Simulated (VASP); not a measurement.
# Si3Ru4 (P6/mmm) in VASP: a series of runs, part 2 of 2

VASP 6.6.1. Earlier steps stand in the parts before.

### 6 Single point, PBE

INCAR reads:

```
SYSTEM = Si3Ru4
ALGO     = Normal         ! electronic algorithm
EDIFF    = 1E-6           ! SCF threshold, eV
ENCUT    = 500            ! plane-wave cutoff, eV
GGA      = PE             ! functional
GGA_COMPAT= .FALSE.      
ISIF     = 2              ! what is computed and relaxed
ISMEAR   = 0              ! smearing method
LASPH    = .TRUE.         ! aspherical terms in the spheres
LCHARG   = .TRUE.         ! write CHGCAR
LELF     = .TRUE.         ! ELF
LREAL    = .FALSE.        ! projectors in reciprocal space
LVHAR    = .TRUE.       
LWAVE    = .FALSE.        ! write WAVECAR
NBANDS   = 43             ! bands
NELM     = 120            ! most SCF steps
PREC     = Accurate       ! precision mode
SIGMA    = 0.2            ! smearing width, eV
```

KPOINTS reads:

```
k-points
0
G
  4 4 4
  0 0 0
```

POSCAR reads:

```
Si3Ru4
1.0
    4.8305463148      0.0000000000      0.0000000000
   -2.4152731574      4.1833758228      0.0000000000
    0.0000000000      0.0000000000      4.6135574012
Si Ru
3 4
Direct
    0.5000000000      0.0000000000      0.0000000000
    0.5000000000      0.5000000000      0.0000000000
    0.0000000000      0.5000000000      0.0000000000
    0.0000000000      0.0000000000      0.7463303640
    0.0000000000      0.0000000000      0.2536696360
    0.3333333333      0.6666666667      0.5000000000
    0.6666666667      0.3333333333      0.5000000000
```

Potentials or basis: VASP PAW PBE potentials, release 64 (Si, Ru_pv).

Run with:

```
cat potpaw_PBE.64/Si/POTCAR potpaw_PBE.64/Ru_pv/POTCAR > POTCAR
mpirun -np 1 vasp_std > vasp.out
```

OUTCAR:

```text
SYSTEM = Si3Ru4
   EDIFF = 1E-6
   ENCUT = 500
   GGA = PE
   ISIF = 2
   ISMEAR = 0
   LASPH = .TRUE.
   LREAL = .FALSE.
   NELM = 120
   PREC = Accurate

 ion  position               nearest neighbor table
   1  0.500  0.000  0.000-   2 2.42   3 2.42   2 2.42   3 2.42   4 2.68   4 2.68   5 2.68   5 2.68
                             6 2.70   7 2.70   6 2.70   7 2.70
   2  0.500  0.500  0.000-   3 2.42   3 2.42   1 2.42   1 2.42   4 2.68   5 2.68   4 2.68   5 2.68
                             6 2.70   7 2.70   6 2.70   7 2.70
   3  0.000  0.500  0.000-   2 2.42   2 2.42   1 2.42   1 2.42   4 2.68   5 2.68   4 2.68   5 2.68
                             6 2.70   7 2.70   6 2.70   7 2.70
   4  0.000  0.000  0.746-   5 2.27   5 2.34   1 2.68   1 2.68   2 2.68   3 2.68   3 2.68   2 2.68
                             7 3.01   6 3.01   6 3.01   7 3.01   7 3.01   6 3.01
   5  0.000  0.000  0.254-   4 2.27   4 2.34   1 2.68   1 2.68   3 2.68   3 2.68   2 2.68   2 2.68
                             6 3.01   7 3.01   6 3.01   7 3.01   7 3.01   6 3.01
   6  0.333  0.667  0.500-   3 2.70   3 2.70   1 2.70   1 2.70   2 2.70   2 2.70   7 2.79   7 2.79
                             7 2.79   5 3.01   4 3.01   5 3.01   4 3.01   5 3.01   4 3.01
   7  0.667  0.333  0.500-   3 2.70   3 2.70   1 2.70   1 2.70   2 2.70   2 2.70   6 2.79   6 2.79
                             6 2.79   5 3.01   4 3.01   4 3.01   5 3.01   4 3.01   5 3.01

  LATTYP: Found a hexagonal cell.
 ALAT       =     4.8305463148
 C/A-ratio  =     0.9550798399

  Lattice vectors:

 A1 = (   4.8305463148,   0.0000000000,   0.0000000000)
 A2 = (  -2.4152731574,   4.1833758228,   0.0000000000)
 A3 = (   0.0000000000,   0.0000000000,   4.6135574012)

Analysis of symmetry for initial positions (statically):
=====================================================================
 Subroutine PRICEL returns:
 Original cell was already a primitive cell.

 Routine SETGRP: Setting up the symmetry group for a
 hexagonal supercell.

 Subroutine GETGRP returns: Found 24 space group operations
 (whereof 24 operations were pure point group operations)
 out of a pool of 24 trial point group operations.

The static configuration has the point symmetry D_6h.
[... 135 lines left out ...]
   GGA     = PE    functional components
   LHFCALC =     F    Hartree Fock is set to
   AEXX    =    0.0000 exact exchange contribution
   IVDW    =     0    specifies the selected vdW correction
   LEPSILON=     F    determine dielectric tensor
   LRPA    =     F    only Hartree local field effects (RPA)
 non-spin polarized calculation
 Gauss-broadening in eV      SIGMA  =   0.20
  energy-cutoff  :      500.00
  volume of cell :       93.23
 maximum number of plane-waves:      2388
 NGX is ok and might be reduce to    36
   NGX = 17   NGY = 17   NGZ = 17

 number of electron      67.9999994 magnetization

 Free energy of the ion-electron system (eV)
  ---------------------------------------------------
  ext. energy  EPLUGINS =         0.00000000
  ---------------------------------------------------
  free energy    TOTEN  =       -51.44566209 eV

  energy without entropy =      -51.31996002  energy(sigma->0) =      -51.38281105

 E-fermi :  12.5454     XC(G=0): -13.0422

 val. band max:       12.4731560556   @ k =   0.2500   0.0000   0.0000
 cond. band min:      12.5696733720   @ k =   0.5000   0.0000   0.0000
 fundamental gap:      0.0965173164
 Fermi energy:        12.5454448347

 k-point     1 :       0.0000    0.0000    0.0000
  band No.  band energies     occupation
      1     -31.9437      2.00000
      2     -30.5707      2.00000
      3     -30.5707      2.00000
      4     -30.3359      2.00000
      5     -30.3359      2.00000
      6     -30.2794      2.00000
[... 541 lines left out ...]
     42      16.3057      0.00000
     43      18.1281      0.00000

------------------------ aborting loop because EDIFF is reached ----------------------------------------

  FORCE on cell =-STRESS in cart. coord.  units (eV):
  Direction    XX          YY          ZZ          XY          YZ          ZX
  --------------------------------------------------------------------------------------
  -------------------------------------------------------------------------------------
  Total        0.0001448      0.0001448      0.3570364      0.0000000     -0.0000000     -0.0000000
  in kB        0.0024881      0.0024881      6.1356983      0.0000000     -0.0000000     -0.0000000
  external PRESSURE =       2.0468915 kB  Pullay stress =       0.0000000 kB

 VOLUME and BASIS-vectors are now :
 -----------------------------------------------------------------------------
  energy-cutoff  :      500.00
  volume of cell :       93.23
      direct lattice vectors                 reciprocal lattice vectors
     4.830546315  0.000000000  0.000000000     0.207015922  0.119520698  0.000000000
    -2.415273157  4.183375823  0.000000000     0.000000000  0.239041397  0.000000000
     0.000000000  0.000000000  4.613557401     0.000000000  0.000000000  0.216752478

 POSITION                                       TOTAL-FORCE (eV/Angst)
 -----------------------------------------------------------------------------------
      2.41527      0.00000      0.00000        -0.000000     -0.000000      0.000000
      1.20764      2.09169      0.00000        -0.000000     -0.000000      0.000000
     -1.20764      2.09169      0.00000        -0.000000     -0.000000      0.000000
      0.00000      0.00000      3.44324        -0.000000      0.000000     -0.025075
      0.00000      0.00000      1.17032        -0.000000     -0.000000      0.025075
     -0.00000      2.78892      2.30678         0.000000     -0.000000      0.000000
      2.41527      1.39446      2.30678        -0.000000     -0.000000     -0.000000
 -----------------------------------------------------------------------------------
    total drift:                                0.000000     -0.000000     -0.000000

  FREE ENERGIE OF THE ION-ELECTRON SYSTEM (eV)
  ---------------------------------------------------
  free  energy   TOTEN  =       -51.4456620884 eV

  energy  without entropy=      -51.3199600210  energy(sigma->0) =      -51.38281105
```

stdout:

```text
POSCAR found type information on POSCAR SiRu
 POSCAR found :  2 types and       7 ions
 scaLAPACK will be used
 LDA part: xc-table for (Slater+PW92), standard interpolation
 POSCAR, INCAR and KPOINTS ok, starting setup
 FFT: planning ... GRIDC
 FFT: planning ... GRID_SOFT
 FFT: planning ... GRID
 WAVECAR not read
 entering main loop
```

Run time: 53 s. Hardware: 1 thread of Intel Xeon Platinum 8259CL at 2.50GHz (Skylake/Cascade Lake), shared host; peak memory 0.21 GiB.

Results:

```
Free energy            : -51.4457 eV
Pressure               : 0.2 GPa
Largest force          : 0.025 eV/Å
Band gap on the k mesh : zero (band 34 reaches 13.02 eV, above the bottom of band 35 at 11.78 eV)
```

Forces in eV/Å, atoms in the order of the input:
```
Si   0.000  0.000  0.000
Si   0.000  0.000  0.000
Si   0.000  0.000  0.000
Ru   0.000  0.000 -0.025
Ru   0.000  0.000  0.025
Ru   0.000  0.000  0.000
Ru   0.000  0.000  0.000
```

Stress tensor (GPa, compression positive):
```
0.00 0.00 0.00
0.00 0.00 0.00
0.00 0.00 0.61
```

Levels at points of the mesh, in eV from the Fermi level:
```
           k point  band 30  band 31  band 32  band 33  band 34  band 35  band 36  band 37  band 38  band 39
(0.00, 0.00, 0.00)    -0.18    -0.18     0.03     0.19     0.19     0.76     0.76     0.77     0.77     0.80
(0.50, 0.00, 0.00)    -0.52    -0.29     0.02     0.09     0.14     0.74     0.86     1.00     1.20     1.37
(0.00, 0.00, 0.50)    -1.72    -1.72    -0.87    -0.87    -0.75    -0.75     0.48     0.87     0.87     1.96
(0.50, 0.00, 0.50)    -2.41    -1.79    -1.43    -0.68    -0.59    -0.44    -0.28     0.55     0.61     1.03
```

Caveat: the k points lie up to 0.38 Å⁻¹ apart.

### 7 Overview

```csv
cell,k mesh,gap on the mesh (eV),pressure (GPa),largest force (eV/Å)
"a = 4.822, b = 4.822, c = 4.636 Å, angles 90.0, 90.0, 120.0°, 7 atoms",4 × 4 × 3,none,0.0,0.02
"a = 4.566, b = 4.566, c = 5.193 Å, angles 90.0, 90.0, 120.0°, 7 atoms",4 × 4 × 3,none,-0.2,0.04
"a = 4.247, b = 4.247, c = 7.509 Å, angles 90.0, 90.0, 120.0°, 7 atoms",4 × 4 × 3,none,0.1,-
"a = 4.267, b = 4.267, c = 7.034 Å, angles 90.0, 90.0, 120.0°, 7 atoms",5 × 5 × 3,none,0.0,0.03
"a = 4.831, b = 4.831, c = 4.614 Å, angles 90.0, 90.0, 120.0°, 7 atoms",4 × 4 × 4,none,0.2,0.03
```

Alike in all rows: task single point; level PBE; potentials or basis VASP PAW PBE potentials, release 64 (Si, Ru_pv); no spin polarisation; cutoff (eV) 500; smearing gaussian 0.2 eV.

Caveats: some runs use coarse meshes.

Absolute energies hang on the potentials; compare differences alone.
